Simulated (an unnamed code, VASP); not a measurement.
# Two plane-wave programs on RuBrF

```
Ru F Br
1.0
     3.54554    0.00000    0.00000
    -1.77277    3.07052    0.00000
     0.00000    0.00000   29.30885
Ru F Br
1 1 1
Direct
  0.00000 0.00000 0.31008
  0.33333 0.66667 0.34366
  0.66667 0.33333 0.26749
```

Alike in both runs: task single point; functional HSE06; k mesh 6 × 6 × 1; no spin polarisation.

```csv
,VASP,unnamed code
version,VASP 6.6.1,unnamed code
potentials or method,"VASP PAW PBE potentials, release 64 (Ru_pv, F, Br)","plane waves, PAW"
plane-wave cutoff (eV),520,420
occupations,"gaussian, width 0.01 eV",fixed
valence electrons in the cell,28,30
```

VASP gave:

* gap on the k mesh at the Fermi level (eV): 2.82
* rms of the force components (eV/Å): 0.207

Which values does the unnamed code return?

gap on the k mesh at the Fermi level (eV): 2.82; rms of the force components (eV/Å): 0.192.

Atom by atom the forces differ by 0.016 eV/Å (rms over components). VASP's potentials hold 28 valence electrons a cell and the unnamed code's 30, so a difference there can come from the potentials and not from the codes. The unnamed code's warnings: stress exchange threshold loose, stress scf threshold loose.

Run times:

|  | VASP | unnamed code |
| --- | --- | --- |
| wall time | not given | 64 s |
| run on | 1 core | 4 threads |
| processor | Intel Xeon Platinum 8375C (Ice Lake) | Intel Xeon 6975P-C (Granite Rapids) |
| launch command | `mpirun -np 1 vasp_std > vasp.out` | `dft run input.yaml --threads 4 --pin off --max-ram 5529MiB --backend cpu --events-out ev --progress --plain --runs-dir out` |

Each run was timed once on a shared host, so it is rough. A time includes anything else that the run computed. The unnamed code was a development build.
